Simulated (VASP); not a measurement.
# Zr (P6_3/mmc) in VASP: relaxation of cell and atoms with LDA

Aim: the relaxation of cell and atoms of Zr with LDA.

Everything below comes from runs of VASP 6.6.1. Logs are shortened: lines on timing, memory, paths and dates and some standing lists are left out, and cuts for length are marked.

### Step 1. The cell of the first run

Symmetry: P6_3/mmc, No. 194, hexagonal system. Conventional cell: a = 3.232 Å, b = 3.232 Å, c = 5.147 Å, α = 90.00°, β = 90.00°, γ = 120.00°. Zr (site symmetry -6m2) has 12 Zr at 3.18 to 3.23 Å within 4.2 Å.

### Step 2. Relaxation of cell and atoms, LDA

The input, INCAR:

```
SYSTEM = Zr
ALGO     = Normal         ! electronic algorithm
EDIFF    = 1E-7           ! SCF threshold, eV
EDIFFG   = -0.01          ! ionic threshold
ENCUT    = 500            ! plane-wave cutoff, eV
GGA      = CA             ! functional
GGA_COMPAT= .FALSE.      
IBRION   = 2              ! ionic algorithm
ISIF     = 3              ! what is computed and relaxed
ISMEAR   = 0              ! smearing method
LASPH    = .TRUE.         ! aspherical terms in the spheres
LCHARG   = .FALSE.        ! write CHGCAR
LREAL    = .FALSE.        ! projectors in reciprocal space
LWAVE    = .FALSE.        ! write WAVECAR
NELM     = 120            ! most SCF steps
NELMIN   = 4            
NSW      = 80             ! ionic steps
PREC     = Accurate       ! precision mode
SIGMA    = 0.1            ! smearing width, eV
```

The input, KPOINTS:

```
k-points
0
G
  8 8 5
  0 0 0
```

The input, POSCAR:

```
Zr
1.0
    3.2320000000      0.0000000000      0.0000000000
   -1.6160000000      2.7989941000      0.0000000000
    0.0000000000      0.0000000000      5.1470000000
Zr
2
Direct
    0.3333333339      0.6666666679      0.2500000000
    0.6666666661      0.3333333321      0.7500000000
```

Potentials or basis: VASP PAW LDA potentials, release 64 (Zr_sv).

Launch:

```bash
$ cat potpaw_LDA.64/Zr_sv/POTCAR > POTCAR
$ mpirun -np 1 vasp_std > vasp.out
```

OUTCAR:

```text
SYSTEM = Zr
   EDIFF = 1E-7
   EDIFFG = -0.01
   ENCUT = 500
   GGA = CA
   IBRION = 2
   ISIF = 3
   ISMEAR = 0
   LASPH = .TRUE.
   LREAL = .FALSE.
   NELM = 120
   NELMIN = 4
   NSW = 80
   PREC = Accurate

 ion  position               nearest neighbor table
   1  0.333  0.667  0.250-   2 3.18   2 3.18   2 3.18   2 3.18   2 3.18   2 3.18
   2  0.667  0.333  0.750-   1 3.18   1 3.18   1 3.18   1 3.18   1 3.18   1 3.18

  LATTYP: Found a hexagonal cell.
 ALAT       =     3.2320000000
 C/A-ratio  =     1.5925123762

  Lattice vectors:

 A1 = (   3.2320000000,   0.0000000000,   0.0000000000)
 A2 = (  -1.6160000000,   2.7989941000,   0.0000000000)
 A3 = (   0.0000000000,   0.0000000000,   5.1470000000)

Analysis of symmetry for initial positions (statically):
=====================================================================
 Subroutine PRICEL returns:
 Original cell was already a primitive cell.

 Routine SETGRP: Setting up the symmetry group for a
 hexagonal supercell.

 Subroutine GETGRP returns: Found 24 space group operations
 (whereof 12 operations were pure point group operations)
 out of a pool of 24 trial point group operations.

The static configuration has the point symmetry D_3d.
 The point group associated with its full space group is D_6h.

Analysis of symmetry for dynamics (positions and initial velocities):
=====================================================================
 Subroutine PRICEL returns:
 Original cell was already a primitive cell.

 Routine SETGRP: Setting up the symmetry group for a
 hexagonal supercell.

 Subroutine GETGRP returns: Found 24 space group operations
 (whereof 12 operations were pure point group operations)
 out of a pool of 24 trial point group operations.

The dynamic configuration has the point symmetry D_3d.
 The point group associated with its full space group is D_6h.

 Subroutine INISYM returns: Found 24 space group operations
 (whereof 12 operations are pure point group operations),
 and found     1 'primitive' translations

----------------------------------------------------------------------------------------

                                     Primitive cell

  volume of cell :      46.5616

  direct lattice vectors                    reciprocal lattice vectors
     3.232000000  0.000000000  0.000000000     0.309405941  0.178635603  0.000000000
    -1.616000000  2.798994100  0.000000000     0.000000000  0.357271207  0.000000000
     0.000000000  0.000000000  5.147000000     0.000000000  0.000000000  0.194287935

  length of vectors
     3.232000000  3.231999996  5.147000000     0.357271206  0.357271207  0.194287935

  position of ions in fractional coordinates (direct lattice)
     0.333333334  0.666666668  0.250000000
     0.666666666  0.333333332  0.750000000

  ion indices of the primitive-cell ions
   primitive index   ion index
                 1           1
                 2           2

----------------------------------------------------------------------------------------

 KPOINTS: k-points

Automatic generation of k-mesh.
 Grid dimensions read from file:
 generate k-points for:    8    8    5

 Generating k-lattice:

  Cartesian coordinates                     Fractional coordinates (reciprocal lattice)
     0.038675743  0.022329450  0.000000000     0.125000000  0.000000000  0.000000000
     0.000000000  0.044658901  0.000000000     0.000000000  0.125000000  0.000000000
     0.000000000  0.000000000  0.038857587     0.000000000  0.000000000  0.200000000

  Length of vectors
     0.044658901  0.044658901  0.038857587

  Shift w.r.t. Gamma in fractional coordinates (k-lattice)
     0.000000000  0.000000000  0.000000000

 Subroutine IBZKPT returns following result:
 ===========================================

 Found     30 irreducible k-points:

 Following reciprocal coordinates:
            Coordinates               Weight
  0.000000  0.000000  0.000000      1.000000
  0.125000  0.000000  0.000000      6.000000
  0.250000  0.000000  0.000000      6.000000
  0.375000  0.000000  0.000000      6.000000
  0.500000  0.000000  0.000000      3.000000
  0.125000  0.125000  0.000000      6.000000
[... 16 lines left out ...]
  0.250000  0.000000  0.400000     12.000000
  0.375000  0.000000  0.400000     12.000000
 [... further k-points ...]
   k-points           NKPTS =     30   k-points in BZ     NKDIM =     30   number of bands    NBANDS=     16
   number of dos      NEDOS =    301   number of ions     NIONS =      2
   total plane-waves  NPLWV =  23040
   dimension x,y,z NGX =    24 NGY =   24 NGZ =   40
   dimension x,y,z NGXF=    48 NGYF=   48 NGZF=   80
   ions per type =               2
   NGX,Y,Z   is equivalent  to a cutoff of  12.34, 12.34, 12.92 a.u.
   NGXF,Y,Z  is equivalent  to a cutoff of  24.69, 24.69, 25.84 a.u.
 SYSTEM =  Zr
   PREC   = accura    normal or accurate (medium, high low for compatibility)
   ISTART =      0    job   : 0-new  1-cont  2-samecut
   ICHARG =      2    charge: 1-file 2-atom 10-const
   ISPIN  =      1    spin polarized calculation?
   LNONCOLLINEAR =      F non collinear calculations
   LSORBIT =      F    spin-orbit coupling
   LASPH  =      T    aspherical Exc in radial PAW
   ENCUT  =  500.0 eV  36.75 Ry    6.06 a.u.   5.89  5.89  9.38*2*pi/ulx,y,z
   NELM   =    120;   NELMIN=  4; NELMDL= -5     # of ELM steps
   EDIFF  = 0.1E-06   stopping-criterion for ELM
   LREAL  =      F    real-space projection
   EDIFFG = -.1E-01   stopping-criterion for IOM
   NSW    =     80    number of steps for IOM
   IBRION =      2    ionic relax: 0-MD 1-quasi-New 2-CG
   NFREE  =      1    steps in history (QN), initial steepest desc. (CG)
   ISIF   =      3    stress and relaxation
   ISYM   =      2    0-nonsym 1-usesym 2-fastsym
   POTIM  = 0.5000    time-step for ionic-motion
   TEBEG  =    0.0;   TEEND  =   0.0 temperature during run
   PSTRESS=    0.0 pullay stress
   NELECT =      24.0000    total number of electrons
   NUPDOWN=      -1.0000    fix difference up-down
   EMIN   =  10.00;   EMAX   =-10.00  energy-range for DOS
   EFERMI =   0.00;   METHOD = LEGACY
   ISMEAR =     0;   SIGMA  =   0.10  broadening in eV -4-tet -1-fermi 0-gaus
   EFERMI_NEDOS =   21; number of points for ismear=-14 and -15
   IALGO  =     38    algorithm
   IMIX   =      4    mixing-type and parameters
     AMIX     =   0.40;   BMIX     =  1.00
     AMIX_MAG =   1.60;   BMIX_MAG =  1.00
  volume/ion in A,a.u.               =      23.28       157.11
  Fermi-wavevector in a.u.,A,eV,Ry     =   1.312611  2.480475 23.442130  1.722948
  Thomas-Fermi vector in A             =   2.442991
   LORBIT       =      0    0 simple, 1 ext, 2 COOP (PROOUT), +10 PAW based schemes
   GGA     = CA    functional components
   LHFCALC =     F    Hartree Fock is set to
   AEXX    =    0.0000 exact exchange contribution
   IVDW    =     0    specifies the selected vdW correction
   LEPSILON=     F    determine dielectric tensor
   LRPA    =     F    only Hartree local field effects (RPA)
 conjugate gradient relaxation of ions
 non-spin polarized calculation
 Gauss-broadening in eV      SIGMA  =   0.10
  energy-cutoff  :      500.00
  volume of cell :       46.56
 maximum number of plane-waves:      1195
 NGX is ok and might be reduce to    24

--------------------------------------- Ionic step        1  -------------------------------------------

 number of electron      24.0000000 magnetization

 Free energy of the ion-electron system (eV)
  ---------------------------------------------------
  ext. energy  EPLUGINS =         0.00000000
  ---------------------------------------------------
  free energy    TOTEN  =       -18.52837476 eV

  energy without entropy =      -18.51761951  energy(sigma->0) =      -18.52299713

------------------------ aborting loop because EDIFF is reached ----------------------------------------

  FORCE on cell =-STRESS in cart. coord.  units (eV):
  Direction    XX          YY          ZZ          XY          YZ          ZX
  --------------------------------------------------------------------------------------
  -------------------------------------------------------------------------------------
  Total       -1.8160271     -1.8160271     -1.4748694      0.0000000     -0.0000000      0.0000000
  in kB      -62.4892620    -62.4892618    -50.7500698      0.0000000     -0.0000000      0.0000000
  external PRESSURE =     -58.5761979 kB  Pullay stress =       0.0000000 kB
[... 21 lines left out ...]
  energy  without entropy=      -18.5176195080  energy(sigma->0) =      -18.52299713

--------------------------------------- Ionic step        2  -------------------------------------------

 number of electron      24.0000001 magnetization

 E-fermi :  10.2891     XC(G=0): -11.8791

 val. band max:       10.2598771475   @ k =   0.1250   0.0000   0.0000
 cond. band min:      10.3112534428   @ k =   0.1250   0.1250   0.4000
 fundamental gap:      0.0513762952
 Fermi energy:        10.2891479116

 k-point     1 :       0.0000    0.0000    0.0000
  band No.  band energies     occupation
      1     -38.0892      2.00000
      2     -37.8328      2.00000
      3     -17.0086      2.00000
      4     -15.7131      2.00000
      5     -15.7131      2.00000
      6     -15.5179      2.00000
[... 8 lines left out ...]
     15      11.9183      0.00000
     16      12.0147      0.00000
[... 614 lines left out ...]
  energy  without entropy=      -18.5755680433  energy(sigma->0) =      -18.58074131

--------------------------------------- Ionic step        7  -------------------------------------------

 number of electron      23.9999999 magnetization

 Free energy of the ion-electron system (eV)
  ---------------------------------------------------
  ext. energy  EPLUGINS =         0.00000000
  ---------------------------------------------------
  free energy    TOTEN  =       -18.58591936 eV

  energy without entropy =      -18.57563088  energy(sigma->0) =      -18.58077512

 E-fermi :   9.5424     XC(G=0): -11.5921

 val. band max:        9.5211412167   @ k =   0.0000   0.0000   0.4000
 cond. band min:       9.5800112141   @ k =   0.1250   0.1250   0.4000
 fundamental gap:      0.0588699974
 Fermi energy:         9.5424340444

 k-point     1 :       0.0000    0.0000    0.0000
  band No.  band energies     occupation
      1     -38.9086      2.00000
      2     -38.7192      2.00000
      3     -17.6764      2.00000
      4     -16.6012      2.00000
      5     -16.6012      2.00000
      6     -16.4763      2.00000
[... 8 lines left out ...]
     15      11.1076      0.00000
     16      11.1076      0.00000
[... 466 lines left out ...]
  FREE ENERGIE OF THE ION-ELECTRON SYSTEM (eV)
  ---------------------------------------------------
  free  energy   TOTEN  =       -18.5859193592 eV

  energy  without entropy=      -18.5756308831  energy(sigma->0) =      -18.58077512

 reached required accuracy - stopping structural energy minimisation
```

It took 64 s on 1 thread of Intel Xeon 8481C, shared host; peak memory 0.15 GiB.

What came out:

```yaml
Free_energy: -18.5859 eV
Relaxed_volume: 21.82 Å³/atom
Relaxed_cell: a = 3.138 Å, b = 3.138 Å, c = 5.117 Å, α = 90.00°, β = 90.00°, γ = 120.00°
Space_group_after_relaxing_to_0.1_Å: P6_3/mmc (No. 194)
Energy_gained_by_relaxing: 28.8 meV/atom
Ionic_steps: 7
Pressure_after_relaxing: 0.0 GPa
Band_gap_on_the_k_mesh: zero (bands 12 and 13 overlap by 1.16 eV)
```

The path:
```tsv
step	energy change (eV)	largest force (eV/Å)	pressure (GPa)	volume (Å³)
1	0.0000	0.0000	-5.86	46.56
2	0.0011	0.0000	7.17	41.06
3	-0.0548	0.0000	0.01	43.73
4	-0.0548	0.0000	0.14	43.68
5	-0.0568	0.0000	0.09	43.66
6	-0.0575	0.0000	0.04	43.65
7	-0.0575	0.0000	0.04	43.64
```

Final structure:
```cif
data_structure
_symmetry_space_group_name_H-M 'P 1'
_symmetry_Int_Tables_number 1
_cell_length_a 3.1382
_cell_length_b 3.1382
_cell_length_c 5.1172
_cell_angle_alpha 90.000
_cell_angle_beta 90.000
_cell_angle_gamma 120.000
_cell_volume 43.64
loop_
_atom_site_label
_atom_site_type_symbol
_atom_site_fract_x
_atom_site_fract_y
_atom_site_fract_z
_atom_site_occupancy
Zr1 Zr 0.33333 0.66667 0.25000 1
Zr2 Zr 0.66667 0.33333 0.75000 1
```

LDA usually gives volumes a few per cent too small. Zero-point motion and thermal expansion aren't in these numbers.

The gap in the log of VASP goes by the Fermi energy; the results here count the filled bands.